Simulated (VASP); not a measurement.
# ScAl2N3 (Immm) in VASP: further runs

ScAl2N3 is run at these levels: PBE; tasks: single point.

All numbers are computed with VASP 6.6.1; they aren't measurements. Logs are shortened: lines on timing, memory, paths and dates and some standing lists are left out, and cuts for length are marked.

## (1) The cell of the first run

The structure is orthorhombic, space group Immm (No. 71). Conventional cell: a = 2.955 Å, b = 4.196 Å, c = 10.926 Å, α = 90.00°, β = 90.00°, γ = 90.00°. Sc (site symmetry mmm) has 4 N at 2.01 to 2.10 Å within 2.7 Å. Al (site symmetry mm2) has 3 N at 1.83 to 2.19 Å within 2.4 Å. N (site symmetry mmm) has 2 Sc at 2.10 Å and 4 Al at 2.19 Å and 6 N at 2.90 to 2.95 Å within 3.0 Å. Within 2.4 Å of N (site symmetry mm2) lie 1 Al at 1.83 Å and 1 Sc at 2.01 Å.

The cell was generated, and may not be a known phase.

## (2) Single point, PBE

File INCAR:

```
SYSTEM = ScAl2N3
PREC = Accurate ; ENCUT = 600
EDIFF = 1E-6 ; ISMEAR = 0
SIGMA = 0.15 ; LREAL = .FALSE.
LASPH = .TRUE. ; NELM = 120
ALGO = Normal ; ISIF = 2
LWAVE = .FALSE. ; LCHARG = .FALSE.
GGA = PE ; NBANDS = 25
GGA_COMPAT = .FALSE.
```

File KPOINTS:

```
regular mesh
0
G
  5 5 5
  0 0 0
```

File POSCAR:

```
ScAl2N3
1.0
   -1.4774793109      2.0978393724      5.4631686272
    1.4774793109     -2.0978393724      5.4631686272
    1.4774793109      2.0978393724     -5.4631686272
Sc Al N
1 2 3
Direct
    0.5000000000      0.0000000000      0.5000000000
    0.1483412235      0.6483412235      0.5000000000
    0.8516587765      0.3516587765      0.5000000000
    0.0000000000      0.0000000000      0.0000000000
    0.3162314928      0.8162314928      0.5000000000
    0.6837685072      0.1837685072      0.5000000000
```

Potentials or basis: VASP PAW PBE potentials, release 64 (Sc_sv, Al, N).

Command:

```sh
cat potpaw_PBE.64/Sc_sv/POTCAR potpaw_PBE.64/Al/POTCAR potpaw_PBE.64/N/POTCAR > POTCAR
mpirun -np 1 vasp_std > vasp.out
```

OUTCAR:

```text
SYSTEM = ScAl2N3
   PREC = Accurate
   ENCUT = 600
   EDIFF = 1E-6
   ISMEAR = 0
   LREAL = .FALSE.
   LASPH = .TRUE.
   NELM = 120
   ISIF = 2
   GGA = PE

 ion  position               nearest neighbor table
   1  0.500  0.000  0.500-   5 2.01   6 2.01   4 2.10   4 2.10   2 3.03   2 3.03   2 3.03   2 3.03
                             3 3.03   3 3.03   3 3.03   3 3.03
   2  0.148  0.648  0.500-   5 1.83   4 2.19   4 2.19   1 3.03   1 3.03   1 3.03   1 3.03   3 3.24

   3  0.852  0.352  0.500-   6 1.83   4 2.19   4 2.19   1 3.03   1 3.03   1 3.03   1 3.03   2 3.24

   4  0.000  0.000  0.000-   1 2.10   1 2.10   3 2.19   2 2.19   3 2.19   2 2.19
   5  0.316  0.816  0.500-   2 1.83   1 2.01
   6  0.684  0.184  0.500-   3 1.83   1 2.01

  LATTYP: Found a body centered orthorhombic cell.
 ALAT       =     2.9549586218
 B/A-ratio  =     1.4198773255
 C/A-ratio  =     3.6976278361

  Lattice vectors:

 A1 = (  -1.4774793109,   2.0978393724,   5.4631686272)
 A2 = (   1.4774793109,  -2.0978393724,   5.4631686272)
 A3 = (   1.4774793109,   2.0978393724,  -5.4631686272)

Analysis of symmetry for initial positions (statically):
=====================================================================
 Subroutine PRICEL returns:
 Original cell was already a primitive cell.

 Routine SETGRP: Setting up the symmetry group for a
 body centered orthorhombic supercell.

 Subroutine GETGRP returns: Found  8 space group operations
 (whereof  8 operations were pure point group operations)
 out of a pool of  8 trial point group operations.

The static configuration has the point symmetry D_2h.

Analysis of symmetry for dynamics (positions and initial velocities):
=====================================================================
 Subroutine PRICEL returns:
 Original cell was already a primitive cell.

 Routine SETGRP: Setting up the symmetry group for a
 body centered orthorhombic supercell.

 Subroutine GETGRP returns: Found  8 space group operations
 (whereof  8 operations were pure point group operations)
 out of a pool of  8 trial point group operations.

The dynamic configuration has the point symmetry D_2h.

 Subroutine INISYM returns: Found  8 space group operations
 (whereof  8 operations are pure point group operations),
 and found     1 'primitive' translations

----------------------------------------------------------------------------------------

                                     Primitive cell

[... 100 lines left out ...]
   EDIFFG = 0.1E-04   stopping-criterion for IOM
   NSW    =      0    number of steps for IOM
   IBRION =     -1    ionic relax: 0-MD 1-quasi-New 2-CG
   NFREE  =      0    steps in history (QN), initial steepest desc. (CG)
   ISIF   =      2    stress and relaxation
   ISYM   =      2    0-nonsym 1-usesym 2-fastsym
   POTIM  = 0.5000    time-step for ionic-motion
   TEBEG  =    0.0;   TEEND  =   0.0 temperature during run
   PSTRESS=    0.0 pullay stress
   NELECT =      32.0000    total number of electrons
   NUPDOWN=      -1.0000    fix difference up-down
   EMIN   =  10.00;   EMAX   =-10.00  energy-range for DOS
   EFERMI =   0.00;   METHOD = LEGACY
   ISMEAR =     0;   SIGMA  =   0.15  broadening in eV -4-tet -1-fermi 0-gaus
   EFERMI_NEDOS =   21; number of points for ismear=-14 and -15
   IALGO  =     38    algorithm
   IMIX   =      4    mixing-type and parameters
     AMIX     =   0.40;   BMIX     =  1.00
     AMIX_MAG =   1.60;   BMIX_MAG =  1.00
  volume/ion in A,a.u.               =      11.29        76.18
  Fermi-wavevector in a.u.,A,eV,Ry     =   1.275045  2.409485 22.119522  1.625739
  Thomas-Fermi vector in A             =   2.407779
   LORBIT       =      0    0 simple, 1 ext, 2 COOP (PROOUT), +10 PAW based schemes
   GGA     = PE    functional components
   LHFCALC =     F    Hartree Fock is set to
   AEXX    =    0.0000 exact exchange contribution
   IVDW    =     0    specifies the selected vdW correction
   LEPSILON=     F    determine dielectric tensor
   LRPA    =     F    only Hartree local field effects (RPA)
 non-spin polarized calculation
 Gauss-broadening in eV      SIGMA  =   0.15
  energy-cutoff  :      600.00
  volume of cell :       67.73
 maximum number of plane-waves:      2283
   NGX = 25   NGY = 25   NGZ = 25

 number of electron      32.0000001 magnetization

 Free energy of the ion-electron system (eV)
  ---------------------------------------------------
  ext. energy  EPLUGINS =         0.00000000
  ---------------------------------------------------
  free energy    TOTEN  =       -40.55325027 eV

  energy without entropy =      -40.54427173  energy(sigma->0) =      -40.54876100

 E-fermi :   6.7122     XC(G=0): -11.2182

 val. band max:        6.6343142861   @ k =   0.4000  -0.4000   0.2000
 cond. band min:       6.7304845929   @ k =   0.4000  -0.2000   0.2000
 fundamental gap:      0.0961703068
 Fermi energy:         6.7122424615

 k-point     1 :       0.0000    0.0000    0.0000
  band No.  band energies     occupation
      1     -41.2499      2.00000
      2     -20.0910      2.00000
      3     -19.9956      2.00000
      4     -19.8879      2.00000
      5      -9.0037      2.00000
      6      -7.4480      2.00000
[... 661 lines left out ...]
     24      13.4392      0.00000
     25      13.6606      0.00000

 [... further k-points ...]

------------------------ aborting loop because EDIFF is reached ----------------------------------------

  FORCE on cell =-STRESS in cart. coord.  units (eV):
  Direction    XX          YY          ZZ          XY          YZ          ZX
  --------------------------------------------------------------------------------------
  -------------------------------------------------------------------------------------
  Total        0.0401144      0.4108708      0.3524681      0.0000000      0.0000000      0.0000000
  in kB        0.9488830      9.7189112      8.3374293      0.0000000      0.0000000      0.0000000
  external PRESSURE =       6.3350745 kB  Pullay stress =       0.0000000 kB

 VOLUME and BASIS-vectors are now :
 -----------------------------------------------------------------------------
  energy-cutoff  :      600.00
  volume of cell :       67.73
      direct lattice vectors                 reciprocal lattice vectors
    -1.477479311  2.097839372  5.463168627     0.000000000  0.238340460  0.091521978
     1.477479311 -2.097839372  5.463168627     0.338414214  0.000000000  0.091521978
     1.477479311  2.097839372 -5.463168627     0.338414214  0.238340460  0.000000000

 POSITION                                       TOTAL-FORCE (eV/Angst)
 -----------------------------------------------------------------------------------
      0.00000      2.09784      0.00000        -0.000000     -0.000000      0.000000
      1.47748      0.00000      1.62083         0.000000     -0.000000     -0.009289
     -0.00000      2.09784      3.84234        -0.000000     -0.000000      0.009289
      0.00000      0.00000      0.00000        -0.000000     -0.000000      0.000000
      1.47748      0.00000      3.45525         0.000000      0.000000     -0.074437
     -0.00000      2.09784      2.00792        -0.000000     -0.000000      0.074437
 -----------------------------------------------------------------------------------
    total drift:                               -0.000000     -0.000000      0.000000

  FREE ENERGIE OF THE ION-ELECTRON SYSTEM (eV)
  ---------------------------------------------------
  free  energy   TOTEN  =       -40.5532502664 eV

  energy  without entropy=      -40.5442717339  energy(sigma->0) =      -40.54876100
```

OSZICAR:

```text
N       E                     dE             d eps       ncg     rms          rms(c)
DAV:   1     0.310936923976E+03    0.31094E+03   -0.16055E+04  1374   0.142E+03
DAV:   2    -0.826355938846E+01   -0.31920E+03   -0.30103E+03  1398   0.395E+02
DAV:   3    -0.475322762245E+02   -0.39269E+02   -0.35520E+02  2062   0.122E+02
DAV:   4    -0.493451525208E+02   -0.18129E+01   -0.17964E+01  1972   0.298E+01
DAV:   5    -0.493749115688E+02   -0.29759E-01   -0.29732E-01  1764   0.328E+00    0.207E+01
DAV:   6    -0.417729444980E+02    0.76020E+01   -0.35380E+01  2194   0.473E+01    0.114E+01
DAV:   7    -0.408405600896E+02    0.93238E+00   -0.67480E+00  2212   0.290E+01    0.721E+00
DAV:   8    -0.405923351633E+02    0.24822E+00   -0.64361E-01  1899   0.811E+00    0.413E+00
DAV:   9    -0.405648022290E+02    0.27533E-01   -0.20628E-01  2228   0.476E+00    0.908E-01
DAV:  10    -0.405533307897E+02    0.11471E-01   -0.21277E-02  1994   0.184E+00    0.310E-01
DAV:  11    -0.405532402479E+02    0.90542E-04   -0.59472E-03  2180   0.732E-01    0.169E-01
DAV:  12    -0.405532886191E+02   -0.48371E-04   -0.30677E-04  2236   0.189E-01    0.690E-02
DAV:  13    -0.405532653446E+02    0.23274E-04   -0.88892E-05  2020   0.125E-01    0.279E-02
DAV:  14    -0.405532499473E+02    0.15397E-04   -0.26907E-05  2156   0.664E-02    0.665E-03
DAV:  15    -0.405532502664E+02   -0.31910E-06   -0.77902E-06  1660   0.186E-02
   1 F= -.40553250E+02 E0= -.40548761E+02  d E =-.897853E-02
```

stdout:

```text
POSCAR found type information on POSCAR ScAlN
 POSCAR found :  3 types and       6 ions
 scaLAPACK will be used
 LDA part: xc-table for (Slater+PW92), standard interpolation
 POSCAR, INCAR and KPOINTS ok, starting setup
 FFT: planning ... GRIDC
 FFT: planning ... GRID_SOFT
 FFT: planning ... GRID
 WAVECAR not read
 entering main loop
```

Run time: 3.8 min. Hardware: 1 thread of Intel Xeon 8481C, shared host; peak memory 0.35 GiB.

Results:

```
Free energy            : -40.5533 eV
Pressure               : 0.6 GPa
Largest force          : 0.074 eV/Å
Band gap on the k mesh : zero (bands 16 and 17 overlap by 0.01 eV)
```

Forces on the atoms (eV/Å):
```
Sc   0.000  0.000  0.000
Al   0.000  0.000 -0.009
Al   0.000  0.000  0.009
N    0.000  0.000  0.000
N    0.000  0.000 -0.074
N    0.000  0.000  0.074
```

Levels at points of the mesh, in eV from the Fermi level:
```csv
k point,band 13,band 14,band 15,band 16,band 17,band 18,band 19,band 20
"(0.00, 0.00, 0.00)",-1.71,-1.28,-0.92,0.03,0.82,2.01,3.14,3.97
```

Caveat: the k points lie up to 0.44 Å⁻¹ apart; semilocal functionals underestimate gaps, and a narrow one can read as zero.

## (3) Single point, PBE

This run uses another cell than the first one, of 9.58 Å³/atom.

File INCAR:

```
SYSTEM = ScAl2N3
ALGO     = Normal         ! electronic algorithm
EDIFF    = 1E-6           ! SCF threshold, eV
ENCUT    = 600            ! plane-wave cutoff, eV
GGA      = PE             ! functional
GGA_COMPAT= .False.      
ISIF     = 2              ! what is computed and relaxed
ISMEAR   = 0              ! smearing method
LASPH    = .True.         ! aspherical terms in the spheres
LCHARG   = .False.        ! write CHGCAR
LREAL    = .False.        ! projectors in reciprocal space
LWAVE    = .False.        ! write WAVECAR
NBANDS   = 25             ! bands
NELM     = 120            ! most SCF steps
PREC     = Accurate       ! precision mode
SIGMA    = 0.15           ! smearing width, eV
```

File KPOINTS:

```
k-points
0
Gamma
  4 4 4
  0 0 0
```

File POSCAR:

```
ScAl2N3
1.0
   -1.4889425608      2.1630167847      4.4598994865
    1.4889425608     -2.1630167847      4.4598994865
    1.4889425608      2.1630167847     -4.4598994865
Sc Al N
1 2 3
Direct
    0.5000000000      0.0000000000      0.5000000000
    0.1680005395      0.6680005395      0.5000000000
    0.8319994605      0.3319994605      0.5000000000
    0.3205070316      0.3205070316      0.0000000000
    0.0000000000      0.0000000000      0.0000000000
    0.6794929684      0.6794929684      0.0000000000
```

Potentials or basis: VASP PAW PBE potentials, release 64 (Sc_sv, Al, N).

Command:

```sh
cat potpaw_PBE.64/Sc_sv/POTCAR potpaw_PBE.64/Al/POTCAR potpaw_PBE.64/N/POTCAR > POTCAR
mpirun -np 1 vasp_std > vasp.out
```

Wall time 71 s (1 thread of AMD EPYC (Zen 3), shared host); peak memory 0.23 GiB.

It converged, with:

```
Free energy            : -46.7919 eV
Pressure               : -0.1 GPa
Largest force          : 0.062 eV/Å
Band gap on the k mesh : 1.37 eV (least direct gap 2.23 eV)
```

Forces in eV/Å, atoms in the order of the input:
```
Sc   0.000  0.000  0.000
Al   0.000  0.000  0.006
Al   0.000  0.000 -0.006
N    0.000  0.000 -0.062
N    0.000  0.000  0.000
N    0.000  0.000  0.062
```

Levels at points of the mesh, in eV from the valence-band top:
```
           k point  band 13  band 14  band 15  band 16  band 17  band 18  band 19  band 20
(0.00, 0.00, 0.00)    -1.46    -0.28    -0.22     0.00     2.45     3.97     4.00     4.11
(0.50, 0.00, 0.00)    -1.72    -1.71    -1.47    -1.21     2.35     4.74     4.98     5.15
(0.00, 0.50, 0.00)    -2.99    -2.87    -1.13    -1.00     1.58     3.08     3.89     5.56
(0.50, 0.50, 0.00)    -2.93    -1.85    -1.84    -1.54     3.99     4.26     5.64     5.64
(0.50, 0.50, 0.50)    -1.93    -1.61    -1.13    -0.86     1.37     3.91     4.03     4.53
```

Caveat: the k points lie up to 0.56 Å⁻¹ apart.

The gap in the log of VASP goes by the Fermi energy; the results here count the filled bands.